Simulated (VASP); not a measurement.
# I (Cmce) in VASP: notebook

I is run at these levels: r2SCAN, PBE0, LDA, PBE; tasks: single point, relaxation of cell and atoms.

All numbers are computed with VASP 6.6.1; they aren't measurements. Logs are shortened: lines on timing, memory, paths and dates and some standing lists are left out, and cuts for length are marked.

**1. The cell of the first run**

The structure is orthorhombic, space group Cmce (No. 64). Conventional cell: a = 7.270 Å, b = 4.790 Å, c = 9.793 Å, α = 90.00°, β = 90.00°, γ = 90.00°. Within 3.6 Å of I (site symmetry m) lie 3 I at 2.68 to 3.56 Å.

**2. Single point, r2SCAN**

The input, POSCAR:

```
I
1.0
    3.6350350000     -2.3950200000      0.0000000000
    3.6350350000      2.3950200000      0.0000000000
    0.0000000000      0.0000000000      9.7934400000
I
4
Direct
    0.6493000000      0.3507000000      0.3844000000
    0.1493000000      0.8507000000      0.1156000000
    0.3507000000      0.6493000000      0.6156000000
    0.8507000000      0.1493000000      0.8844000000
```

The input, INCAR.step1:

```
SYSTEM = I
  ALGO = Normal
  EDIFF = 1E-4
  ENCUT = 520
  GGA = PE
  ISMEAR = -1
  LASPH = .TRUE.
  LCHARG = .FALSE.
  LREAL = .FALSE.
  LWAVE = .TRUE.
  NBANDS = 22
  NELM = 60
  PREC = Accurate
  SIGMA = 0.05
```

The input, INCAR.step2:

```
SYSTEM = I
  ALGO = Normal
  EDIFF = 1E-6
  ENCUT = 520
  ISIF = 2
  ISMEAR = -1
  ISTART = 1
  LASPH = .TRUE.
  LCHARG = .FALSE.
  LMIXTAU = .TRUE.
  LREAL = .FALSE.
  LWAVE = .FALSE.
  METAGGA = R2SCAN
  NBANDS = 22
  NELM = 60
  PREC = Accurate
  SIGMA = 0.05
```

The input, KPOINTS:

```
k-points
0
G
  4 4 2
  0 0 0
```

Potentials or basis: VASP PAW PBE potentials, release 64 (I).

Run with:

```sh
$ cat potpaw_PBE.64/I/POTCAR > POTCAR
$ cp INCAR.step1 INCAR
$ mpirun -np 1 vasp_std > vasp.out
$ cp INCAR.step2 INCAR
$ mpirun -np 1 vasp_std > vasp.out
```

OUTCAR:

```text
SYSTEM = I
   EDIFF = 1E-6
   ENCUT = 520
   ISIF = 2
   ISMEAR = -1
   ISTART = 1
   LASPH = .TRUE.
   LREAL = .FALSE.
   METAGGA = R2SCAN
   NELM = 60
   PREC = Accurate

 ion  position               nearest neighbor table
   1  0.649  0.351  0.384-   3 2.68   2 3.56   2 3.56
   2  0.149  0.851  0.116-   4 2.68   1 3.56   1 3.56
   3  0.351  0.649  0.616-   1 2.68   4 3.56   4 3.56
   4  0.851  0.149  0.884-   2 2.68   3 3.56   3 3.56

  LATTYP: Found a base centered orthorhombic cell.
 ALAT       =     4.7900400000
 B/A-ratio  =     1.5177472422
 C/A-ratio  =     2.0445424255

  Lattice vectors:

 A1 = (  -3.6350350000,  -2.3950200000,   0.0000000000)
 A2 = (   3.6350350000,  -2.3950200000,   0.0000000000)
 A3 = (   0.0000000000,   0.0000000000,   9.7934400000)

Analysis of symmetry for initial positions (statically):
=====================================================================
 Subroutine PRICEL returns:
 Original cell was already a primitive cell.

 Routine SETGRP: Setting up the symmetry group for a
 base centered orthorhombic supercell.

 Subroutine GETGRP returns: Found  8 space group operations
 (whereof  4 operations were pure point group operations)
 out of a pool of  8 trial point group operations.

The static configuration has the point symmetry C_2h.
 The point group associated with its full space group is D_2h.

Analysis of symmetry for dynamics (positions and initial velocities):
=====================================================================
 Subroutine PRICEL returns:
 Original cell was already a primitive cell.

 Routine SETGRP: Setting up the symmetry group for a
 base centered orthorhombic supercell.

 Subroutine GETGRP returns: Found  8 space group operations
 (whereof  4 operations were pure point group operations)
 out of a pool of  8 trial point group operations.

The dynamic configuration has the point symmetry C_2h.
 The point group associated with its full space group is D_2h.

 Subroutine INISYM returns: Found  8 space group operations
 (whereof  4 operations are pure point group operations),
 and found     1 'primitive' translations

----------------------------------------------------------------------------------------

                                     Primitive cell

  volume of cell :     170.5230

  direct lattice vectors                    reciprocal lattice vectors
     3.635035000 -2.395020000  0.000000000     0.137550257 -0.208766524  0.000000000
     3.635035000  2.395020000  0.000000000     0.137550257  0.208766524  0.000000000
     0.000000000  0.000000000  9.793440000     0.000000000  0.000000000  0.102109167

  length of vectors
     4.353113857  4.353113857  9.793440000     0.250007070  0.250007070  0.102109167

  position of ions in fractional coordinates (direct lattice)
     0.649300000  0.350700000  0.384400000
     0.149300000  0.850700000  0.115600000
     0.350700000  0.649300000  0.615600000
     0.850700000  0.149300000  0.884400000

  ion indices of the primitive-cell ions
   primitive index   ion index
                 1           1
                 2           2
                 3           3
                 4           4

----------------------------------------------------------------------------------------

 KPOINTS: k-points

Automatic generation of k-mesh.
 Grid dimensions read from file:
 generate k-points for:    4    4    2

 Generating k-lattice:

  Cartesian coordinates                     Fractional coordinates (reciprocal lattice)
     0.034387564 -0.052191631  0.000000000     0.250000000  0.000000000  0.000000000
     0.034387564  0.052191631  0.000000000     0.000000000  0.250000000  0.000000000
     0.000000000  0.000000000  0.051054583     0.000000000  0.000000000  0.500000000

  Length of vectors
     0.062501767  0.062501767  0.051054583

  Shift w.r.t. Gamma in fractional coordinates (k-lattice)
     0.000000000  0.000000000  0.000000000

 Subroutine IBZKPT returns following result:
 ===========================================

 Found     14 irreducible k-points:

 Following reciprocal coordinates:
            Coordinates               Weight
  0.000000  0.000000  0.000000      1.000000
  0.250000  0.000000  0.000000      4.000000
  0.500000  0.000000  0.000000      2.000000
  0.250000  0.250000  0.000000      2.000000
  0.500000  0.250000  0.000000      4.000000
 -0.250000  0.250000  0.000000      2.000000
  0.500000  0.500000  0.000000      1.000000
  0.000000  0.000000  0.500000      1.000000
  0.250000  0.000000  0.500000      4.000000
  0.500000  0.000000  0.500000      2.000000
  0.250000  0.250000  0.500000      2.000000
  0.500000  0.250000  0.500000      4.000000
 -0.250000  0.250000  0.500000      2.000000
  0.500000  0.500000  0.500000      1.000000
   k-points           NKPTS =     14   k-points in BZ     NKDIM =     14   number of bands    NBANDS=     22
   number of dos      NEDOS =    301   number of ions     NIONS =      4
   total plane-waves  NPLWV =  81920
   dimension x,y,z NGX =    32 NGY =   32 NGZ =   80
   dimension x,y,z NGXF=    64 NGYF=   64 NGZF=  160
   ions per type =               4
   NGX,Y,Z   is equivalent  to a cutoff of  12.22, 12.22, 13.58 a.u.
   NGXF,Y,Z  is equivalent  to a cutoff of  24.44, 24.44, 27.16 a.u.
 SYSTEM =  I
   PREC   = accura    normal or accurate (medium, high low for compatibility)
   ISTART =      1    job   : 0-new  1-cont  2-samecut
   ICHARG =      0    charge: 1-file 2-atom 10-const
   ISPIN  =      1    spin polarized calculation?
   LNONCOLLINEAR =      F non collinear calculations
   LSORBIT =      F    spin-orbit coupling
   LASPH  =      T    aspherical Exc in radial PAW
   ENCUT  =  520.0 eV  38.22 Ry    6.18 a.u.   8.09  8.09 18.21*2*pi/ulx,y,z
   NELM   =     60;   NELMIN=  2; NELMDL=  0     # of ELM steps
   EDIFF  = 0.1E-05   stopping-criterion for ELM
   LREAL  =      F    real-space projection
   EDIFFG = 0.1E-04   stopping-criterion for IOM
   NSW    =      0    number of steps for IOM
   IBRION =     -1    ionic relax: 0-MD 1-quasi-New 2-CG
   NFREE  =      0    steps in history (QN), initial steepest desc. (CG)
   ISIF   =      2    stress and relaxation
   ISYM   =      2    0-nonsym 1-usesym 2-fastsym
   POTIM  = 0.5000    time-step for ionic-motion
   TEBEG  =    0.0;   TEEND  =   0.0 temperature during run
   PSTRESS=    0.0 pullay stress
   NELECT =      28.0000    total number of electrons
   NUPDOWN=      -1.0000    fix difference up-down
   EMIN   =  10.00;   EMAX   =-10.00  energy-range for DOS
   EFERMI =   0.00;   METHOD = LEGACY
   ISMEAR =    -1;   SIGMA  =   0.05  broadening in eV -4-tet -1-fermi 0-gaus
   EFERMI_NEDOS =   21; number of points for ismear=-14 and -15
   IALGO  =     38    algorithm
   IMIX   =      4    mixing-type and parameters
     AMIX     =   0.40;   BMIX     =  1.00
     AMIX_MAG =   1.60;   BMIX_MAG =  1.00
  volume/ion in A,a.u.               =      42.63       287.69
  Fermi-wavevector in a.u.,A,eV,Ry     =   0.896465  1.694073 10.934307  0.803649
  Thomas-Fermi vector in A             =   2.018926
   LORBIT       =      0    0 simple, 1 ext, 2 COOP (PROOUT), +10 PAW based schemes
   METAGGA = R2SCAN    functional components
   LHFCALC =     F    Hartree Fock is set to
   AEXX    =    0.0000 exact exchange contribution
   IVDW    =     0    specifies the selected vdW correction
   LEPSILON=     F    determine dielectric tensor
   LRPA    =     F    only Hartree local field effects (RPA)
 non-spin polarized calculation
  energy-cutoff  :      520.00
  volume of cell :      170.52
 maximum number of plane-waves:      4632
   NGX = 17   NGY = 17   NGZ = 37

 number of electron      28.0000001 magnetization

 Free energy of the ion-electron system (eV)
  ---------------------------------------------------
  ext. energy  EPLUGINS =         0.00000000
  ---------------------------------------------------
  free energy    TOTEN  =       -98.14671457 eV

  energy without entropy =      -98.14671448  energy(sigma->0) =      -98.14671453

 E-fermi :   3.0420     XC(G=0):  -8.3935

 val. band max:        2.2555329020   @ k =   0.5000   0.0000   0.5000
 cond. band min:       3.7698814475   @ k =   0.5000   0.5000   0.0000
 fundamental gap:      1.5143485455
 Fermi energy:         3.0419853460

 k-point     1 :       0.0000    0.0000    0.0000
  band No.  band energies     occupation
      1     -11.8266      2.00000
      2     -11.3443      2.00000
      3      -9.6162      2.00000
      4      -8.5925      2.00000
      5      -2.4637      2.00000
      6      -1.0506      2.00000
[... 14 lines left out ...]
     21      10.1993      0.00000
     22      10.2570      0.00000

 k-point     2 :       0.2500    0.0000    0.0000
  band No.  band energies     occupation
      1     -11.6397      2.00000
      2     -11.2794      2.00000
      3      -9.4655      2.00000
      4      -8.7546      2.00000
      5      -2.4526      2.00000
      6      -1.5548      2.00000
[... 14 lines left out ...]
     21      10.0266      0.00000
     22      10.6707      0.00000

 k-point     3 :       0.5000    0.0000    0.0000
  band No.  band energies     occupation
      1     -11.3223      2.00000
      2     -11.3223      2.00000
      3      -9.1246      2.00000
      4      -9.1246      2.00000
      5      -2.3691      2.00000
      6      -2.3691      2.00000
[... 14 lines left out ...]
     21      11.1191      0.00000
     22      11.1191      0.00000
[... 226 lines left out ...]
 k-point    13 :      -0.2500    0.2500    0.5000
  band No.  band energies     occupation
      1     -11.3244      2.00000
      2     -11.3244      2.00000
      3      -9.1230      2.00000
      4      -9.1230      2.00000
      5      -2.0703      2.00000
      6      -2.0703      2.00000
[... 14 lines left out ...]
     21      10.7871      0.00000
     22      10.7871      0.00000

 k-point    14 :       0.5000    0.5000    0.5000
  band No.  band energies     occupation
      1     -11.3277      2.00000
      2     -11.3277      2.00000
      3      -8.9209      2.00000
      4      -8.9209      2.00000
      5      -1.8287      2.00000
      6      -1.8287      2.00000
[... 14 lines left out ...]
     21       9.9472      0.00000
     22       9.9472      0.00000

------------------------ aborting loop because EDIFF is reached ----------------------------------------

  FORCE on cell =-STRESS in cart. coord.  units (eV):
  Direction    XX          YY          ZZ          XY          YZ          ZX
  --------------------------------------------------------------------------------------
  -------------------------------------------------------------------------------------
  Total        0.6694898      0.9456226      2.1940798      0.0000000      0.0000000      0.0000000
  in kB        6.2903026      8.8847547     20.6148411      0.0000000      0.0000000      0.0000000
  external PRESSURE =      11.9299661 kB  Pullay stress =       0.0000000 kB

 VOLUME and BASIS-vectors are now :
 -----------------------------------------------------------------------------
  energy-cutoff  :      520.00
  volume of cell :      170.52
      direct lattice vectors                 reciprocal lattice vectors
     3.635035000 -2.395020000  0.000000000     0.137550257 -0.208766524  0.000000000
     3.635035000  2.395020000  0.000000000     0.137550257  0.208766524  0.000000000
     0.000000000  0.000000000  9.793440000     0.000000000  0.000000000  0.102109167

 POSITION                                       TOTAL-FORCE (eV/Angst)
 -----------------------------------------------------------------------------------
      3.63503     -0.71515      3.76460         0.000000     -0.293931     -0.546474
      3.63503      1.67987      1.13212         0.000000     -0.293931      0.546474
      3.63503      0.71515      6.02884         0.000000      0.293931      0.546474
      3.63503     -1.67987      8.66132         0.000000      0.293931     -0.546474
 -----------------------------------------------------------------------------------
    total drift:                               -0.000000     -0.000000      0.000000

  FREE ENERGIE OF THE ION-ELECTRON SYSTEM (eV)
  ---------------------------------------------------
  free  energy   TOTEN  =       -98.1467145691 eV

  energy  without entropy=      -98.1467144845  energy(sigma->0) =      -98.14671453
```

It took 3 min on 1 thread of Intel Xeon Platinum 8259CL at 2.50GHz (Skylake/Cascade Lake), shared host; peak memory 0.3 GiB.

Results:

| Item | Value |
| --- | --- |
| Free energy | -98.1467 eV |
| Pressure | 1.2 GPa |
| Largest force | 0.621 eV/Å |
| Band gap on the k mesh | 1.51 eV (least direct gap 1.66 eV) |

Forces in eV/Å, atoms in the order of the input:
```
I    0.000 -0.294 -0.546
I    0.000 -0.294  0.546
I    0.000  0.294  0.546
I    0.000  0.294 -0.546
```

Stress tensor (GPa, compression positive):
```
0.63 0.00 0.00
0.00 0.89 0.00
0.00 0.00 2.06
```

Levels at points of the mesh, in eV from the valence-band top:
```csv
k point,band 11,band 12,band 13,band 14,band 15,band 16,band 17,band 18
"(0.00, 0.00, 0.00)",-1.15,-0.58,-0.12,-0.05,1.62,2.44,5.70,5.91
"(0.50, 0.00, 0.00)",-1.24,-1.24,-0.44,-0.44,2.46,2.46,5.90,5.90
"(0.50, 0.50, 0.00)",-1.88,-1.39,-0.74,-0.33,1.51,2.05,5.56,6.31
"(0.00, 0.00, 0.50)",-1.06,-1.06,-0.08,-0.08,1.89,1.89,6.22,6.22
"(0.50, 0.00, 0.50)",-0.77,-0.77,0.00,0.00,1.89,1.89,6.28,6.28
"(0.50, 0.50, 0.50)",-1.26,-1.26,-1.02,-1.02,1.65,1.65,6.52,6.52
```

Caveat: the PAW data sets were made with another functional, which shifts forces and pressure a little; spin-orbit coupling is left out, which moves the levels of the heavy elements.

**3. Single point, PBE0**

POSCAR is that of step 2.

The input, INCAR.step1:

```
SYSTEM = I
PREC = Accurate ; ENCUT = 520
EDIFF = 1E-5 ; ISMEAR = -1
SIGMA = 0.05 ; LREAL = .FALSE.
LASPH = .TRUE. ; NELM = 80
ALGO = Normal ; ISIF = 2
LWAVE = .TRUE. ; LCHARG = .FALSE.
GGA = PE ; NBANDS = 22
KPAR = 4
```

The input, INCAR.step2:

```
SYSTEM = I
PREC = Accurate ; ENCUT = 520
EDIFF = 1E-6 ; ISMEAR = -1
SIGMA = 0.05 ; LREAL = .FALSE.
LASPH = .TRUE. ; NELM = 80
ALGO = Normal ; ISIF = 2
LWAVE = .FALSE. ; LCHARG = .FALSE.
GGA = PE ; LHFCALC = .TRUE.
AEXX = 0.25 ; PRECFOCK = Normal
ISTART = 1 ; NBANDS = 22
KPAR = 4
```

The input, KPOINTS:

```
regular mesh
0
G
  6 6 2
  0 0 0
```

Potentials or basis: VASP PAW PBE potentials, release 64 (I).

Run with:

```sh
$ cat potpaw_PBE.64/I/POTCAR > POTCAR
$ cp INCAR.step1 INCAR
$ mpirun -np 4 vasp_std > vasp.out
$ cp INCAR.step2 INCAR
$ mpirun -np 4 vasp_std > vasp.out
```

Run time: 35 min. Hardware: 4 MPI ranks of Intel Xeon 6975P-C (Granite Rapids), shared host; peak memory 0.39 GiB.

It converged, with:

```
Free energy            : -9.3797 eV
Pressure               : 0.8 GPa
Largest force          : 0.220 eV/Å
Band gap on the k mesh : 2.85 eV (least direct gap 3.07 eV)
```

Forces in eV/Å, atoms in the order of the input:
```
I    0.000 -0.076 -0.206
I    0.000 -0.076  0.206
I    0.000  0.076  0.206
I    0.000  0.076 -0.206
```

Stress tensor (GPa, compression positive):
```
0.93 0.00 0.00
0.00 0.62 0.00
0.00 0.00 0.77
```

Levels at points of the mesh, in eV from the valence-band top:
```tsv
k point	band 12	band 13	band 14	band 15	band 16	band 17
(0.00, 0.00, 0.00)	-0.61	-0.22	-0.15	2.93	3.89	6.86
(0.50, 0.00, 0.00)	-1.33	-0.53	-0.53	3.82	3.82	7.02
(0.50, 0.50, 0.00)	-1.45	-0.80	-0.44	2.85	3.46	6.72
(0.00, 0.00, 0.50)	-1.12	-0.18	-0.18	3.23	3.23	7.36
(0.50, 0.00, 0.50)	-0.89	0.00	0.00	3.25	3.25	7.40
(0.50, 0.50, 0.50)	-1.36	-1.18	-1.18	2.99	2.99	7.71
```

Caveat: this functional lacks dispersion, which holds the molecules together, so the pressure and a relaxed volume are unreliable; the PAW data sets were made with another functional, which shifts forces and pressure a little; spin-orbit coupling is left out, which moves the levels of the heavy elements.

**4. Single point, LDA**

This run uses another cell than the first one, of 36.80 Å³/atom.

The input, INCAR:

```
SYSTEM = I
ALGO = Normal
EDIFF = 1E-6
ENCUT = 520
GGA = CA
ISIF = 2
ISMEAR = -1
LASPH = .True.
LCHARG = .False.
LREAL = .False.
LWAVE = .False.
NBANDS = 22
NELM = 100
PREC = Accurate
SIGMA = 0.05
```

The input, KPOINTS:

```
k-points
0
Gamma
  7 7 3
  0 0 0
```

The input, POSCAR:

```
I
1.0
    3.5696043893     -2.1678929355      0.0000000000
    3.5696043893      2.1678929355      0.0000000000
    0.0000000000      0.0000000000      9.5096514672
I
4
Direct
    0.6792475340      0.3207524660      0.3769802740
    0.1792475340      0.8207524660      0.1230197260
    0.3207524660      0.6792475340      0.6230197260
    0.8207524660      0.1792475340      0.8769802740
```

Potentials or basis: VASP PAW LDA potentials, release 64 (I).

Run with:

```sh
$ cat potpaw_LDA.64/I/POTCAR > POTCAR
$ mpirun -np 1 vasp_std > vasp.out
```

Run time: 40 s. Hardware: 1 thread of Intel Xeon 6975P-C (Granite Rapids), shared host; peak memory 0.24 GiB.

The run converged. Its results:

- Free energy: -8.1041 eV
- Pressure: 0.0 GPa
- Band gap on the k mesh: 0.71 eV (least direct gap 1.08 eV)

Levels at points of the mesh, in eV from the valence-band top:
| k point | band 11 | band 12 | band 13 | band 14 | band 15 | band 16 | band 17 | band 18 |
| --- | --- | --- | --- | --- | --- | --- | --- | --- |
| (0.00, 0.00, 0.00) | -0.99 | -0.87 | -0.40 | 0.00 | 1.16 | 1.97 | 4.35 | 5.03 |

Caveat: spin-orbit coupling is left out, which moves the levels of the heavy elements. A k mesh can miss the band edges.

(Continued in part 2 of 2.)
